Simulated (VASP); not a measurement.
Write the native input for VASP 6.6.1 that does the following.

| Item | Value |
| --- | --- |
| Task | single point |
| Functional | PBE |
| Potentials or basis | VASP PAW PBE potentials, release 64 (Mg, Zn, S) |
| Cutoff | 600 eV |
| k mesh | 6 × 6 × 2 |
| Occupations | gaussian, width 0.1 eV |
| Spin | no spin polarisation |
| Dipole correction | no |
| Further INCAR settings | ALGO = Normal; EDIFF = 1e-06; NBANDS = 26 |

The structure of Mg2ZnS3 lies in POSCAR:

```
Mg2ZnS3
1.0
    3.6792038370      0.0000000000      0.0000000000
   -1.8396019185      3.1862839885      0.0000000000
    0.0000000000      0.0000000000      8.9603729752
Mg Zn S
2 1 3
Direct
    0.6666666667      0.3333333333      0.3317017324
    0.3333333333      0.6666666667      0.6682982676
    0.0000000000      0.0000000000      0.0000000000
    0.3333333333      0.6666666667      0.1611193447
    0.6666666667      0.3333333333      0.8388806553
    0.0000000000      0.0000000000      0.5000000000
```

These files were run (other wordings do the same):

INCAR

```
ALGO = Normal
EDIFF = 1E-6
ENCUT = 600
GGA = PE
GGA_COMPAT = F
ISIF = 2
ISMEAR = 0
LASPH = T
LCHARG = F
LREAL = F
LWAVE = F
NBANDS = 26
NELM = 120
PREC = Accurate
SIGMA = 0.1
```

KPOINTS

```
k-points
0
Gamma
  6 6 2
```

Potentials or basis: VASP PAW PBE potentials, release 64 (Mg, Zn, S).

Command:

```sh
$ cat potpaw_PBE.64/Mg/POTCAR potpaw_PBE.64/Zn/POTCAR potpaw_PBE.64/S/POTCAR > POTCAR
$ mpirun -np 1 vasp_std > vasp.out
```

It gave:

```yaml
Pressure: -0.3 GPa
Largest_force: 0.023 eV/Å
Band_gap_on_the_k_mesh: 1.58 eV (least direct gap 2.11 eV)
```

Wall time 110 s on 1 thread of Intel(R) Xeon(R) Processor (Emerald Rapids), on a shared host, peak memory 0.26 GiB.
